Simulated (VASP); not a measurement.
Wanted: the native input for a VASP 6.6.1 run.

```yaml
Task: relaxation of cell and atoms
Functional: PBEsol
Potentials_or_basis: VASP PAW PBE potentials, release 64 (Ge_d, Ga_d)
Cutoff: 500 eV
k_mesh: 8 × 8 × 8
Occupations: fermi-dirac, width 0.05 eV
Spin: no spin polarisation
Target_pressure: 5 GPa
Dipole_correction: no
Further_INCAR_settings: ALGO = Normal; EDIFF = 1e-07; IBRION = 2; EDIFFG = -0.02; NSW = 80; ISIF = 3
```

The structure of GaGe lies in POSCAR:

```
GaGe
1.0
    0.0000000000      2.8978440000      2.8978440000
    2.8978440000      0.0000000000      2.8978440000
    2.8978440000      2.8978440000      0.0000000000
Ge Ga
1 1
Direct
    0.0000000000      0.0000000000      0.0000000000
    0.2500000000      0.2500000000      0.2500000000
```

One way to write it, as run:

INCAR

```
SYSTEM = GaGe
ALGO = Normal
EDIFF = 1E-7
EDIFFG = -0.02
ENCUT = 500
GGA = PS
GGA_COMPAT = .False.
IBRION = 2
ISIF = 3
ISMEAR = -1
LASPH = .True.
LCHARG = .False.
LREAL = .False.
LWAVE = .False.
NELM = 120
NELMIN = 4
NSW = 80
PREC = Accurate
PSTRESS = 50.0
SIGMA = 0.05
```

KPOINTS

```
k-points
0
Gamma
  8 8 8
  0 0 0
```

Potentials or basis: VASP PAW PBE potentials, release 64 (Ge_d, Ga_d).

Launch:

```console
$ cat potpaw_PBE.64/Ge_d/POTCAR potpaw_PBE.64/Ga_d/POTCAR > POTCAR
$ mpirun -np 1 vasp_std > vasp.out
```

It gave:

* Relaxed volume: 21.49 Å³/atom
* Relaxed cell: a = 3.932 Å, b = 3.932 Å, c = 3.932 Å, α = 60.00°, β = 60.00°, γ = 60.00°
* Space group after relaxing (to 0.1 Å): F-43m (No. 216)
* Energy change on relaxing (the run minimises the enthalpy): +15.9 meV/atom
* Ionic steps: 3
* Pressure after relaxing: 5.0 GPa
* Band gap on the k mesh: zero (an odd number of electrons rules out a gap without spin polarisation)

Caveat: the cell is relaxed towards a set pressure, so the run minimises the enthalpy, not the energy; the PAW data sets were made with another functional, which shifts forces and pressure a little; an odd number of electrons without spin polarisation forces a metal; a magnetic or distorted state may lie lower.

Run time: 57 s on 1 thread of Intel Xeon 8481C (shared host), peak memory 0.19 GiB.
